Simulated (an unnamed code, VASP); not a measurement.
## ZnS in VASP and in the unnamed code

```xyz
8
Lattice="-3.8110 0.0000 0.0000 -1.9055 -3.3004 0.0000 -0.4762 -0.2749 12.4680" Properties=species:S:1:pos:R:3 pbc="T T T"
Zn   -1.9055   -1.1001    8.1510
Zn   -1.9055   -1.1001    1.9170
Zn   -3.8110   -2.2003   11.2680
Zn   -3.8110   -2.2003    5.0340
S    -1.9055   -1.1001   10.5510
S    -1.9055   -1.1001    4.3170
S    -3.8110   -2.2003    1.2000
S    -3.8110   -2.2003    7.4340
```

Alike in both runs: task single point; functional r2SCAN; k mesh 7 × 7 × 2; occupations gaussian, width 0.05 eV; no spin polarisation.

```csv
,VASP,unnamed code
version,VASP 6.6.1,unnamed code
potentials or method,"VASP PAW PBE potentials, release 64 (Zn, S)","scalar-relativistic, plane waves, PAW"
plane-wave cutoff (eV),520,500
valence electrons in the cell,72,72
```

VASP gave:

```
gap on the k mesh at the Fermi level (eV)                     : 2.71
least direct gap on the mesh (eV)                             : 2.71
pressure (GPa)                                                : 0.0
traceless stress, the component that is largest in VASP (GPa) : -1.25
rms of the force components (eV/Å)                            : 0.210
```

Problem. Estimate the unnamed code's values.

Solution. gap on the k mesh at the Fermi level (eV): 2.70; least direct gap on the mesh (eV): 2.70; pressure (GPa): 0.0; traceless stress, the component that is largest in VASP (GPa): -1.27; rms of the force components (eV/Å): 0.209.

VASP's potentials were made for PBE, not for r2SCAN. Atom by atom the forces differ by 0.008 eV/Å (rms over components). The functional is the same, so the differences come from potentials, cutoffs and numerics.

How long it took:

|  | VASP | unnamed code |
| --- | --- | --- |
| wall time | not given | 30 s |
| run on | 1 core | 2 threads |
| processor | AMD EPYC 9R45 (Zen 5) | Intel Xeon Platinum 8259CL (Skylake/Cascade Lake) |
| launch command | `mpirun -np 1 vasp_std > vasp.out` | `dft run input.yaml --threads 2 --pin off --max-ram 5120MiB --backend cpu --events-out ev --progress --plain --runs-dir out` |

Each run was timed once on a shared host, so it is rough. A run may also have computed things that aren't shown. The unnamed code was a development build. These times show the scale of the cost.
